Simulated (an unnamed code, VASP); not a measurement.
One calculation of BaGaSiCl, two programs

```
Ba Ga Si Cl
1.0
     4.31868    0.00000    0.00000
    -2.15934    3.74008    0.00000
     0.00000    0.00000    7.46940
Ba Ga Si Cl
1 1 1 1
Cartesian
  0.0000 2.4934 0.8714
  0.0000 0.0000 3.5958
  2.1593 1.2467 3.1388
  0.0000 0.0000 6.5755
```

Change from the starting cell: species swapped into the SrGaGeH type (P3m1, No. 156).

Alike in both runs: functional PBE; k mesh 4 × 4 × 3; occupations gaussian, width 0.15 eV; no spin polarisation.

The unnamed code relaxed the structure, and its values are those at the end. VASP's run is a single point on that final structure, the one shown.

|  | VASP | unnamed code |
| --- | --- | --- |
| version | VASP 6.6.1 | unnamed code |
| potentials or method | VASP PAW PBE potentials, release 64 (Ba_sv, Ga_d, Si, Cl) | scalar-relativistic, plane waves, PAW |
| plane-wave cutoff (eV) | 500 | 420 |
| valence electrons in the cell | 34 | 34 |

```tsv
	VASP	unnamed code	unnamed code less VASP
gap on the k mesh at the Fermi level (eV)	0.60	0.63	+0.029
least direct gap on the mesh (eV)	0.80	0.81	+0.013
pressure (GPa)	0.5	0.1	-0.36
rms of the force components (eV/Å)	0.031	0.025	-0.0058
```

Neither program's run includes spin-orbit coupling.

Cost of the runs:

|  | unnamed code | VASP |
| --- | --- | --- |
| wall time | 97 s | not given |
| run on | 1 thread | 1 core |
| processor | Arm Neoverse N1 | AMD EPYC 7R13 |
| launch command | `dft run input.yaml --threads 1 --pin off --max-ram 2560MiB --backend cpu --events-out ev --progress --plain --runs-dir out` | `mpirun -np 1 vasp_std > vasp.out` |

Each time is that of a single run on a host shared with other jobs, which can slow it. The unnamed code's time covers its whole relaxation, of 15 steps. The unnamed code was a development build. These times show the scale of the cost.
